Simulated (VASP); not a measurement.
# AlN in VASP: a series of runs

AlN is run at these levels: PBE+D3(BJ); tasks: single point.

Everything below comes from runs of VASP 6.6.1. Logs are shortened: lines on timing, memory, paths and dates and some standing lists are left out, and cuts for length are marked.

## 1. The cell of the first run

The cell holds a slab with vacuum, 2 atoms: a = 3.077 Å, b = 3.077 Å, c = 28.000 Å, α = 90.00°, β = 90.00°, γ = 120.00°.

## 2. Single point, PBE+D3(BJ)

INCAR reads:

```
SYSTEM = AlN
PREC = Accurate
ENCUT = 520
EDIFF = 1E-6
ISMEAR = 0
SIGMA = 0.02
LREAL = .False.
LASPH = .True.
NELM = 120
ALGO = Normal
ISIF = 2
LWAVE = .False.
LCHARG = .True.
LDIPOL = .True.
IDIPOL = 3
DIPOL = 0.5 0.5 0.500
GGA = PE
IVDW = 12
LELF = .True.
LVHAR = .True.
LVACPOTAV = .True.
NBANDS = 11
GGA_COMPAT = .False.
NELMDL = -8
```

KPOINTS reads:

```
regular mesh
0
Gamma
  9 9 1
  0 0 0
```

POSCAR reads:

```
AlN
1.0
    3.0770000000      0.0000000000      0.0000000000
   -1.5385000000      2.6647601674      0.0000000000
    0.0000000000      0.0000000000     28.0000000000
Al N
1 1
Direct
    0.3333333333      0.6666666667      0.5051071429
    0.6666666667      0.3333333333      0.4948928571
```

Potentials or basis: VASP PAW PBE potentials, release 64 (Al, N).

On the command line:

```bash
> cat potpaw_PBE.64/Al/POTCAR potpaw_PBE.64/N/POTCAR > POTCAR
> mpirun -np 1 vasp_std > vasp.out
```

OUTCAR:

```text
SYSTEM = AlN
   PREC = Accurate
   ENCUT = 520
   EDIFF = 1E-6
   ISMEAR = 0
   LREAL = .False.
   LASPH = .True.
   NELM = 120
   ISIF = 2
   GGA = PE
   IVDW = 12
   NELMDL = -8
 IVDW          = 12

 ion  position               nearest neighbor table
   1  0.333  0.667  0.505-   2 1.80   2 1.80   2 1.80
   2  0.667  0.333  0.495-   1 1.80   1 1.80   1 1.80

  LATTYP: Found a hexagonal cell.
 ALAT       =     3.0770000000
 C/A-ratio  =     9.0997725057

  Lattice vectors:

 A1 = (   3.0770000000,   0.0000000000,   0.0000000000)
 A2 = (  -1.5385000000,   2.6647601674,   0.0000000000)
 A3 = (   0.0000000000,   0.0000000000,  28.0000000000)

Analysis of symmetry for initial positions (statically):
=====================================================================
 Subroutine PRICEL returns:
 Original cell was already a primitive cell.

 Routine SETGRP: Setting up the symmetry group for a
 hexagonal supercell.

 Subroutine GETGRP returns: Found  6 space group operations
 (whereof  6 operations were pure point group operations)
 out of a pool of 24 trial point group operations.

The static configuration has the point symmetry C_3v.

Analysis of symmetry for dynamics (positions and initial velocities):
=====================================================================
 Subroutine PRICEL returns:
 Original cell was already a primitive cell.

 Routine SETGRP: Setting up the symmetry group for a
 hexagonal supercell.

 Subroutine GETGRP returns: Found  6 space group operations
 (whereof  6 operations were pure point group operations)
 out of a pool of 24 trial point group operations.

The dynamic configuration has the point symmetry C_3v.

 Subroutine INISYM returns: Found  6 space group operations
 (whereof  6 operations are pure point group operations),
 and found     1 'primitive' translations

----------------------------------------------------------------------------------------

                                     Primitive cell

  volume of cell :     229.5851

  direct lattice vectors                    reciprocal lattice vectors
     3.077000000  0.000000000  0.000000000     0.324991875  0.187634147  0.000000000
    -1.538500000  2.664760167  0.000000000     0.000000000  0.375268293  0.000000000
     0.000000000  0.000000000 28.000000000     0.000000000  0.000000000  0.035714286

  length of vectors
     3.077000000  3.077000000 28.000000000     0.375268293  0.375268293  0.035714286

  position of ions in fractional coordinates (direct lattice)
     0.333333333  0.666666667  0.505107143
     0.666666667  0.333333333  0.494892857

  ion indices of the primitive-cell ions
[... 76 lines left out ...]
   EFERMI =   0.00;   METHOD = LEGACY
   ISMEAR =     0;   SIGMA  =   0.02  broadening in eV -4-tet -1-fermi 0-gaus
   EFERMI_NEDOS =   21; number of points for ismear=-14 and -15
   IALGO  =     38    algorithm
   IMIX   =      4    mixing-type and parameters
     AMIX     =   0.40;   BMIX     =  1.00
     AMIX_MAG =   1.60;   BMIX_MAG =  1.00
  volume/ion in A,a.u.               =     114.79       774.66
  Fermi-wavevector in a.u.,A,eV,Ry     =   0.534717  1.010468  3.890202  0.285922
  Thomas-Fermi vector in A             =   1.559250
   LORBIT       =      0    0 simple, 1 ext, 2 COOP (PROOUT), +10 PAW based schemes
   GGA     = PE    functional components
   LHFCALC =     F    Hartree Fock is set to
   AEXX    =    0.0000 exact exchange contribution
   IVDW    =    12    specifies the selected vdW correction
   LEPSILON=     F    determine dielectric tensor
   LRPA    =     F    only Hartree local field effects (RPA)
 non-spin polarized calculation
 Gauss-broadening in eV      SIGMA  =   0.02
  energy-cutoff  :      520.00
  volume of cell :      229.59
 maximum number of plane-waves:      6204
 NGX is ok and might be reduce to    24
   NGX = 11   NGY = 11   NGZ =105

 number of electron       7.9999998 magnetization

 dipolmoment           0.000000      0.000000     -0.093274 electrons x Angstroem

 Free energy of the ion-electron system (eV)
  ---------------------------------------------------
  ext. energy  EPLUGINS =         0.00000000
  ---------------------------------------------------
  free energy    TOTEN  =       -13.61591313 eV

  energy without entropy =      -13.61591313  energy(sigma->0) =      -13.61591313

 E-fermi :  -4.3435     XC(G=0):  -1.5461

 val. band max:       -4.4296234147   @ k =   0.3333   0.3333   0.0000
 cond. band min:      -2.0261125134   @ k =   0.0000   0.0000   0.0000
 fundamental gap:      2.4035109013
 Fermi energy:        -4.3434517215

 k-point     1 :       0.0000    0.0000    0.0000
  band No.  band energies     occupation
      1     -18.1627      2.00000
      2      -6.9249      2.00000
      3      -4.8876      2.00000
      4      -4.8876      2.00000
      5      -2.0261      0.00000
      6       0.0372      0.00000
      7       0.4848      0.00000
      8       1.2804      0.00000
      9       1.7933      0.00000
     10       2.4272      0.00000
     11       2.4942      0.00000
[... 141 lines left out ...]
 k-point    12 :       0.3333    0.3333    0.0000
  band No.  band energies     occupation
      1     -16.4900      2.00000
      2      -8.1016      2.00000
      3      -7.9563      2.00000
      4      -4.4296      2.00000
      5       0.9001      0.00000
      6       2.6656      0.00000
      7       5.0291      0.00000
      8       5.1930      0.00000
      9       6.3121      0.00000
     10       6.8834      0.00000
     11       7.0281      0.00000

------------------------ aborting loop because EDIFF is reached ----------------------------------------

 Edisp (eV)   -0.19023

 E8    (eV) :    -0.0783

  FORCE on cell =-STRESS in cart. coord.  units (eV):
  Direction    XX          YY          ZZ          XY          YZ          ZX
  --------------------------------------------------------------------------------------
  -------------------------------------------------------------------------------------
  Total       1.07915     1.07915    -0.45810     0.00000     0.00000    -0.00000
  in kB       7.53094     7.53094    -3.19690     0.00000     0.00000    -0.00000
  external pressure =        3.95 kB  Pullay stress =        0.00 kB

 VOLUME and BASIS-vectors are now :
 -----------------------------------------------------------------------------
  energy-cutoff  :      520.00
  volume of cell :      229.59
      direct lattice vectors                 reciprocal lattice vectors
     3.077000000  0.000000000  0.000000000     0.324991875  0.187634147  0.000000000
    -1.538500000  2.664760167  0.000000000     0.000000000  0.375268293  0.000000000
     0.000000000  0.000000000 28.000000000     0.000000000  0.000000000  0.035714286

 POSITION                                       TOTAL-FORCE (eV/Angst)
 -----------------------------------------------------------------------------------
     -0.00000      1.77651     14.14300        -0.000000      0.000000     -1.572850
      1.53850      0.88825     13.85700         0.000000     -0.000000      1.572850
 -----------------------------------------------------------------------------------
    total drift:                               -0.000000     -0.000000     -0.000209

  FREE ENERGIE OF THE ION-ELECTRON SYSTEM (eV)
  ---------------------------------------------------
  free  energy   TOTEN  =       -13.8061419949 eV

  energy  without entropy=      -13.8061419949  energy(sigma->0) =      -13.80614199

 vacuum level on the upper side and lower side of the slab         0.014         2.073
```

stdout:

```text
POSCAR found type information on POSCAR AlN
 POSCAR found :  2 types and       2 ions
 scaLAPACK will be used
 LDA part: xc-table for (Slater+PW92), standard interpolation
 POSCAR, INCAR and KPOINTS ok, starting setup
 FFT: planning ... GRIDC
 FFT: planning ... GRID_SOFT
 FFT: planning ... GRID
 WAVECAR not read
 entering main loop
 -----------------------------------------------------------------------------
|                                                                             |
|           W    W    AA    RRRRR   N    N  II  N    N   GGGG   !!!           |
|           W    W   A  A   R    R  NN   N  II  NN   N  G    G  !!!           |
|           W    W  A    A  R    R  N N  N  II  N N  N  G       !!!           |
|           W WW W  AAAAAA  RRRRR   N  N N  II  N  N N  G  GGG   !            |
|           WW  WW  A    A  R   R   N   NN  II  N   NN  G    G                |
|           W    W  A    A  R    R  N    N  II  N    N   GGGG   !!!           |
|                                                                             |
|     Did not find any points to average over, which means that no vacuum     |
|     field-free region was found. Please increase the size of  your cell     |
|     in the dimension of the dipole correction to obtain accurate            |
|     workfunction values.                                                    |
|                                                                             |
 -----------------------------------------------------------------------------
```

Run time: 1.9 min. Hardware: 1 thread of Intel Xeon 8259CL, shared host; peak memory 0.34 GiB.

What came out:

```
Free energy                : -13.8061 eV
Largest force              : 1.573 eV/Å
Band gap on the k mesh     : 2.40 eV (least direct gap 2.86 eV)
Dispersion energy per atom : -0.095 eV
```

Forces on the atoms (eV/Å):
```
Al   0.000  0.000 -1.573
N    0.000  0.000  1.573
```

Levels at points of the mesh, in eV from the valence-band top:
| k point | band 1 | band 2 | band 3 | band 4 | band 5 | band 6 | band 7 | band 8 |
| --- | --- | --- | --- | --- | --- | --- | --- | --- |
| (0.00, 0.00, 0.00) | -13.73 | -2.50 | -0.46 | -0.46 | 2.40 | 4.47 | 4.91 | 5.71 |

## 3. Single point, PBE+D3(BJ)

INCAR reads:

```
SYSTEM = AlN
  PREC = Accurate
  ENCUT = 520
  EDIFF = 1E-6
  ISMEAR = 0
  SIGMA = 0.02
  LREAL = .False.
  LASPH = .True.
  NELM = 120
  ALGO = Normal
  ISIF = 2
  LWAVE = .False.
  LCHARG = .False.
  LDIPOL = .True.
  IDIPOL = 3
  DIPOL = 0.5 0.5 0.500
  GGA = PE
  IVDW = 12
  NBANDS = 11
  GGA_COMPAT = .False.
  NELMDL = -8
```

KPOINTS reads:

```
Automatic mesh
0
Gamma
  9 9 1
  0 0 0
```

POSCAR reads:

```
AlN
1.0
    3.0770000000      0.0000000000      0.0000000000
   -1.5385000000      2.6647601674      0.0000000000
    0.0000000000      0.0000000000     28.0000000000
Al N
1 1
Direct
    0.3333333333      0.6666666667      0.5101964286
    0.6666666667      0.3333333333      0.4898035714
```

Potentials or basis: VASP PAW PBE potentials, release 64 (Al, N).

On the command line:

```bash
> cat potpaw_PBE.64/Al/POTCAR potpaw_PBE.64/N/POTCAR > POTCAR
> mpirun -np 1 vasp_std > vasp.out
```

It took 1.8 min on 1 thread of Intel Xeon 8259CL, shared host; peak memory 0.34 GiB.

It converged, with:

```yaml
Free_energy: -13.1183 eV
Largest_force: 3.308 eV/Å
Band_gap_on_the_k_mesh: 1.49 eV
Dispersion_energy_per_atom: -0.095 eV
```

Forces on the atoms (eV/Å):
```
Al   0.000  0.000 -3.308
N    0.000  0.000  3.308
```

Levels at points of the mesh, in eV from the valence-band top:
| k point | band 1 | band 2 | band 3 | band 4 | band 5 | band 6 | band 7 | band 8 | band 9 |
| --- | --- | --- | --- | --- | --- | --- | --- | --- | --- |
| (0.00, 0.00, 0.00) | -13.58 | -3.03 | 0.00 | 0.00 | 1.49 | 3.89 | 4.40 | 5.34 | 6.47 |

## 4. Single point, PBE+D3(BJ)

INCAR reads:

```
  PREC = Accurate
  ENCUT = 520
  EDIFF = 1E-6
  ISMEAR = 0
  SIGMA = 0.02
  LREAL = False
  LASPH = True
  NELM = 120
  ALGO = Normal
  ISIF = 2
  LWAVE = False
  LCHARG = False
  LDIPOL = True
  IDIPOL = 3
  DIPOL = 0.5 0.5 0.500
  GGA = PE
  IVDW = 12
  NBANDS = 11
  GGA_COMPAT = False
  NELMDL = -8
```

KPOINTS reads:

```
regular mesh
0
Gamma
  9 9 1
```

POSCAR reads:

```
AlN
1.0
    3.0770000000      0.0000000000      0.0000000000
   -1.5385000000      2.6647601674      0.0000000000
    0.0000000000      0.0000000000     28.0000000000
Al N
1 1
Direct
    0.3333333333      0.6666666667      0.5153035714
    0.6666666667      0.3333333333      0.4846964286
```

Potentials or basis: VASP PAW PBE potentials, release 64 (Al, N).

On the command line:

```bash
> cat potpaw_PBE.64/Al/POTCAR potpaw_PBE.64/N/POTCAR > POTCAR
> mpirun -np 1 vasp_std > vasp.out
```

OUTCAR:

```text
PREC = Accurate
   ENCUT = 520
   EDIFF = 1E-6
   ISMEAR = 0
   LREAL = False
   LASPH = True
   NELM = 120
   ISIF = 2
   GGA = PE
   IVDW = 12
   NELMDL = -8
 IVDW          = 12

 ion  position               nearest neighbor table
   1  0.333  0.667  0.515-   2 1.97   2 1.97   2 1.97
   2  0.667  0.333  0.485-   1 1.97   1 1.97   1 1.97

  LATTYP: Found a hexagonal cell.
 ALAT       =     3.0770000000
 C/A-ratio  =     9.0997725057

  Lattice vectors:

 A1 = (   3.0770000000,   0.0000000000,   0.0000000000)
 A2 = (  -1.5385000000,   2.6647601674,   0.0000000000)
[... 348 lines left out ...]

  FORCE on cell =-STRESS in cart. coord.  units (eV):
  Direction    XX          YY          ZZ          XY          YZ          ZX
  --------------------------------------------------------------------------------------
  -------------------------------------------------------------------------------------
  Total      -0.99994    -0.99994    -4.54198     0.00000    -0.00000     0.00000
  in kB      -6.97815    -6.97815   -31.69658     0.00000    -0.00000     0.00000
  external pressure =      -15.22 kB  Pullay stress =        0.00 kB

 VOLUME and BASIS-vectors are now :
 -----------------------------------------------------------------------------
  energy-cutoff  :      520.00
  volume of cell :      229.59
      direct lattice vectors                 reciprocal lattice vectors
     3.077000000  0.000000000  0.000000000     0.324991875  0.187634147  0.000000000
    -1.538500000  2.664760167  0.000000000     0.000000000  0.375268293  0.000000000
     0.000000000  0.000000000 28.000000000     0.000000000  0.000000000  0.035714286

 POSITION                                       TOTAL-FORCE (eV/Angst)
 -----------------------------------------------------------------------------------
     -0.00000      1.77651     14.42850         0.000000      0.000000     -5.302858
      1.53850      0.88825     13.57150        -0.000000     -0.000000      5.302858
 -----------------------------------------------------------------------------------
    total drift:                               -0.000000      0.000000      0.000079

  FREE ENERGIE OF THE ION-ELECTRON SYSTEM (eV)
  ---------------------------------------------------
  free  energy   TOTEN  =       -11.8873927388 eV

  energy  without entropy=      -11.8873719524  energy(sigma->0) =      -11.88738235

 vacuum level on the upper side and lower side of the slab        -1.062         3.208
```

OSZICAR:

```text
N       E                     dE             d eps       ncg     rms          rms(c)
DAV:   1     0.554642263118E+02    0.55464E+02   -0.24526E+03   264   0.464E+02
DAV:   2    -0.460088660106E+01   -0.60065E+02   -0.53450E+02   399   0.926E+01
DAV:   3    -0.149446554424E+02   -0.10344E+02   -0.10317E+02   332   0.524E+01
[... 18 lines left out ...]
DAV:  22    -0.117002680439E+02   -0.33077E-04   -0.49018E-06   309   0.849E-03    0.122E-03
DAV:  23    -0.117002803736E+02   -0.12330E-04   -0.36672E-07   312   0.272E-03    0.809E-04
DAV:  24    -0.117002855328E+02   -0.51593E-05   -0.88489E-08   305   0.101E-03    0.385E-04
DAV:  25    -0.117002895184E+02   -0.39856E-05   -0.94212E-08   294   0.971E-04    0.209E-04
DAV:  26    -0.117002901631E+02   -0.64467E-06   -0.63166E-09   337   0.317E-04
   1 F= -.11887393E+02 E0= -.11887382E+02  d E =-.207864E-04
```

Wall time 1.7 min (1 thread of Intel Xeon 8259CL, shared host); peak memory 0.34 GiB.

Results:

```yaml
Free_energy: -11.8874 eV
Largest_force: 5.303 eV/Å
Band_gap_on_the_k_mesh: 0.07 eV
Dispersion_energy_per_atom: -0.094 eV
```

Forces on the atoms (eV/Å):
```
Al   0.000  0.000 -5.303
N    0.000  0.000  5.303
```

Levels at points of the mesh, in eV from the valence-band top:
```
           k point  band 2  band 3  band 4  band 5  band 6  band 7
(0.00, 0.00, 0.00)   -4.49    0.00    0.00    0.07    2.73    3.29
```

Caveat: semilocal functionals underestimate gaps, and a narrow one can read as zero.

## 5. Overview

| cell | gap on the mesh (eV) | largest force (eV/Å) |
| --- | --- | --- |
| as given, atomic positions A | 2.40 | 1.57 |
| as given, atomic positions B | 1.49 | 3.31 |
| as given, atomic positions C | 0.07 | 5.30 |

Alike in all rows: task single point; level PBE+D3(BJ); potentials or basis VASP PAW PBE potentials, release 64 (Al, N); no spin polarisation; k mesh 9 × 9 × 1; cutoff (eV) 520; smearing gaussian 0.02 eV.

Caveats: semilocal functionals underestimate gaps, and a narrow one can read as zero (at least some runs).

Total energies depend on the potentials used, so only differences within one code and one set of settings carry meaning.
